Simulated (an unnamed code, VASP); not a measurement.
# GaCo in VASP and in the unnamed code

```
Ga Co
1.0
     2.91540    0.00000    0.00000
     0.00000    2.91540    0.00000
     0.00000    0.00000    2.91540
Ga Co
1 1
Direct
  0.00000 0.00000 0.00000
  0.50000 0.50000 0.50000
```

Alike in both runs: task single point; functional PBE; k mesh 6 × 6 × 6; no spin polarisation.

|  | VASP | unnamed code |
| --- | --- | --- |
| version | VASP 6.6.1 | unnamed code |
| potentials or method | VASP PAW PBE potentials, release 64 (Ga_d, Co), cutoff 600 eV | PAW plane waves |
| occupations | fermi-dirac, width 0.1 eV | fermi-dirac |
| valence electrons in the cell | 22 | 30 |

The unnamed code gave:

```
gap on the k mesh at the Fermi level (eV) : none
pressure (GPa)                            : -5.7
```

Q: Estimate VASP's values.

A: gap on the k mesh at the Fermi level (eV): none; pressure (GPa): -5.5.

A gap of «none» marks a metal or a gap that the smearing closes. VASP's potentials hold 22 valence electrons a cell and the unnamed code's 30, so a difference there can come from the potentials and not from the codes.

Time and hardware:

|  | VASP | unnamed code |
| --- | --- | --- |
| wall time | not given | 0.78 s |
| run on | 1 core | 1 thread |
| processor | Intel Xeon 8259CL | AMD EPYC 7R43 (Zen 3) |
| launch command | `mpirun -np 1 vasp_std > vasp.out` | `dft run input.yaml --threads 1 --pin off --max-ram 2560MiB --backend cpu --events-out ev --progress --plain --runs-dir out` |

Each run was timed once on a shared host, so it is rough. A time includes anything else that the run computed. The unnamed code was a development build.
